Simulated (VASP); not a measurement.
## MoS2: single point with PBE

MoS2, a slab with vacuum:

```
S Mo
1.0
     3.16900    0.00000    0.00000
    -1.58450    2.74443    0.00000
     0.00000    0.00000   30.06059
S Mo
2 1
Direct
  0.33333 0.66667 0.38464
  0.33333 0.66667 0.48895
  0.66667 0.33333 0.43679
```

* Program: VASP 6.6.1
* Task: single point
* Functional: PBE
* Potentials or basis: VASP PAW PBE potentials, release 64 (S, Mo_sv)
* Cutoff: 400 eV
* k mesh: 12 × 12 × 1
* Occupations: gaussian, width 0.02 eV
* Spin: no spin polarisation

| Item | Value |
| --- | --- |
| Largest force | 0.009 eV/Å |
| Band gap on the k mesh | 1.73 eV |

Forces in eV/Å, atoms in the order of the input:
```
S    0.000  0.000  0.009
S    0.000  0.000 -0.009
Mo   0.000  0.000  0.000
```

Levels at points of the mesh, in eV from the valence-band top:
```
           k point  band 11  band 12  band 13  band 14  band 15  band 16
(0.00, 0.00, 0.00)    -1.46    -1.46    -0.05     2.80     2.80     3.03
(0.50, 0.00, 0.00)    -1.92    -0.93    -0.63     2.30     2.81     3.90
```

Run time: 2.7 min on 1 thread of Intel(R) Xeon(R) Processor (Emerald Rapids), with other jobs on the host, peak memory 0.31 GiB.
